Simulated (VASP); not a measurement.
Here is a VASP 6.6.1 calculation.

POSCAR

```
BAs
1.0
    0.0000000000      2.3885000000      2.3885000000
    2.3885000000      0.0000000000      2.3885000000
    2.3885000000      2.3885000000      0.0000000000
B As
1 1
Direct
    0.0000000000      0.0000000000      0.0000000000
    0.2081327193      0.2918672807      0.2081327193
```

INCAR.step1

```
SYSTEM = BAs
ALGO     = Normal         ! electronic algorithm
EDIFF    = 1E-5           ! SCF threshold, eV
ENCUT    = 550            ! plane-wave cutoff, eV
GGA      = PE             ! functional
GGA_COMPAT= .False.      
ISMEAR   = -1             ! smearing method
LASPH    = .True.         ! aspherical terms in the spheres
LCHARG   = .False.        ! write CHGCAR
LREAL    = .False.        ! projectors in reciprocal space
LWAVE    = .True.         ! write WAVECAR
NBANDS   = 11             ! bands
NELM     = 120            ! most SCF steps
PREC     = Accurate       ! precision mode
SIGMA    = 0.05           ! smearing width, eV
```

Contents of INCAR.step2:

```
SYSTEM = BAs
ALGO     = Normal         ! electronic algorithm
EDIFF    = 1E-6           ! SCF threshold, eV
ENCUT    = 550            ! plane-wave cutoff, eV
GGA_COMPAT= .False.      
ISIF     = 2              ! what is computed and relaxed
ISMEAR   = -1             ! smearing method
ISTART   = 1            
LASPH    = .True.         ! aspherical terms in the spheres
LCHARG   = .True.         ! write CHGCAR
LELF     = .True.         ! ELF
LMIXTAU  = .True.       
LREAL    = .False.        ! projectors in reciprocal space
LVHAR    = .True.       
LWAVE    = .False.        ! write WAVECAR
METAGGA  = R2SCAN         ! meta-GGA
NBANDS   = 11             ! bands
NELM     = 120            ! most SCF steps
PREC     = Accurate       ! precision mode
SIGMA    = 0.05           ! smearing width, eV
```

KPOINTS

```
k-points
0
Gamma
  6 6 6
  0 0 0
```

Potentials or basis: VASP PAW PBE potentials, release 64 (B, As).

Launch:

```console
$ cat potpaw_PBE.64/B/POTCAR potpaw_PBE.64/As/POTCAR > POTCAR
$ cp INCAR.step1 INCAR
$ mpirun -np 1 vasp_std > vasp.out
$ cp INCAR.step2 INCAR
$ mpirun -np 1 vasp_std > vasp.out
```

(1) Estimate the pressure.

(2) Estimate the largest force.

(3) What does it give for the band gap on the k mesh?

## Answers

(1) 3.6 GPa.

(2) 3.213 eV/Å.

(3) zero (bands 4 and 5 overlap by 0.47 eV).

Caveat: the k points lie up to 0.38 Å⁻¹ apart; semilocal functionals underestimate gaps, and a narrow one can read as zero; the PAW data sets were made with another functional, which shifts forces and pressure a little.

The r2SCAN single point behind this (2 atoms in its input) needed 52 s of wall time on one MPI rank of Intel Xeon Platinum 8375C (Ice Lake). The host was shared, so the time is rough.
